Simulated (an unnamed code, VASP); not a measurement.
Y3AlN4 in VASP and in the unnamed code

File INCAR:

```
SYSTEM = Y3AlN4
PREC     = Accurate       ! precision mode
ENCUT    = 600            ! plane-wave cutoff, eV
EDIFF    = 1E-6           ! SCF threshold, eV
ISMEAR   = 0              ! smearing method
SIGMA    = 0.1            ! smearing width, eV
LREAL    = .FALSE.        ! projectors in reciprocal space
LASPH    = .TRUE.         ! aspherical terms in the spheres
NELM     = 100            ! most SCF steps
ALGO     = Normal         ! electronic algorithm
ISIF     = 3              ! what is computed and relaxed
LWAVE    = .FALSE.        ! write WAVECAR
LCHARG   = .FALSE.        ! write CHGCAR
GGA      = PE             ! functional
IBRION   = 2              ! ionic algorithm
NSW      = 80             ! ionic steps
EDIFFG   = -0.025         ! ionic threshold
```

KPOINTS

```
Automatic mesh
0
G
  4 4 4
  0 0 0
```

The input POSCAR:

```
Y3AlN4
1.0
    4.9122084007      0.0159132667      0.0558898054
    0.0159132667      4.7220084976     -0.0528425129
   -2.4100816868     -2.4199969118      4.7016378880
Y Al N
3 1 4
Direct
    0.2453937665      0.8104535604      0.5224159221
    0.7508536122      0.2453498930      0.5104758249
    0.5024103670      0.4590606079      1.0052499833
    0.0648428965      0.0401761710      0.0211805815
    0.9553975835      0.4969435881      0.9727360720
    0.4592331999      0.9748257554      0.9631565026
    0.2620151419      0.1847264868      0.4583373857
    0.7598534324      0.7884639374      0.5464477280
```

Input for the unnamed code:

```yaml
crystal:
  lattice:
    - [4.9122084007, 0.0159132667, 0.0558898054]
    - [0.0159132667, 4.7220084976, -0.0528425129]
    - [-2.4100816868, -2.4199969118, 4.701637888]
  atoms:
    - { symbol: "Y", position: [0.2453937665, 0.8104535604, 0.5224159221] }
    - { symbol: "Y", position: [0.7508536122, 0.245349893, 0.5104758249] }
    - { symbol: "Y", position: [0.502410367, 0.4590606079, 1.0052499833] }
    - { symbol: Al, position: [0.0648428965, 0.040176171, 0.0211805815] }
    - { symbol: "N", position: [0.9553975835, 0.4969435881, 0.972736072] }
    - { symbol: "N", position: [0.4592331999, 0.9748257554, 0.9631565026] }
    - { symbol: "N", position: [0.2620151419, 0.1847264868, 0.4583373857] }
    - { symbol: "N", position: [0.7598534324, 0.7884639374, 0.546447728] }
basis:
  ecutwfc: 420
kpoints:
  mp_grid: { grid: [4, 4, 4] }
hamiltonian:
  xc: pbe
scf:
  occupations: { method: gaussian, width: 0.1 }
  lower_state_search: "off"
output:
  forces: true
  stress: true
  eigenvalues: true
relax:
  adjacent_minimum: "off"
  f_tol: 0.025
  max_steps: 60
  cell: { stress_tol: 0.25 }
```

Change from the starting cell: cell x1, atoms moved at random (sigma 0.15 Å) and cell strained at random (1.5 %), then relaxed without symmetry.

Alike in both runs: task relaxation of cell and atoms; functional PBE; k mesh 4 × 4 × 4; occupations gaussian, width 0.1 eV; no spin polarisation.

|  | VASP | unnamed code |
| --- | --- | --- |
| version | VASP 6.6.1 | unnamed code |
| potentials or method | VASP PAW PBE potentials, release 64 (Y_sv, Al, N) | scalar-relativistic, plane waves, PAW |
| plane-wave cutoff (eV) | 600 | 420 |
| valence electrons in the cell | 56 | 56 |

```tsv
	VASP	unnamed code	unnamed code less VASP
gap on the k mesh at the Fermi level, each at its own relaxed structure (eV)	0.97	0.98	+0.006
relaxed volume (Å³/atom)	13.84	13.87	+0.027
relaxed length of the cell vector where the two differ most in proportion (Å)	5.743	5.748	+0.0044
```

Cost of the runs:

|  | VASP | unnamed code |
| --- | --- | --- |
| wall time | not given | 98 s |
| run on | 1 core | 1 thread |
| processor | virtual AMD Turin | Intel Xeon Platinum 8488C (Sapphire Rapids) |
| launch command | `mpirun -np 1 vasp_std > vasp.out` | `dft run input.yaml --threads 1 --pin off --max-ram 2560MiB --backend cpu --events-out ev --progress --plain --runs-dir out` |

Each time is that of a single run on a host shared with other jobs, which can slow it. The unnamed code's time covers its whole relaxation, of 10 steps. The unnamed code was a development build. These times show the scale of the cost.
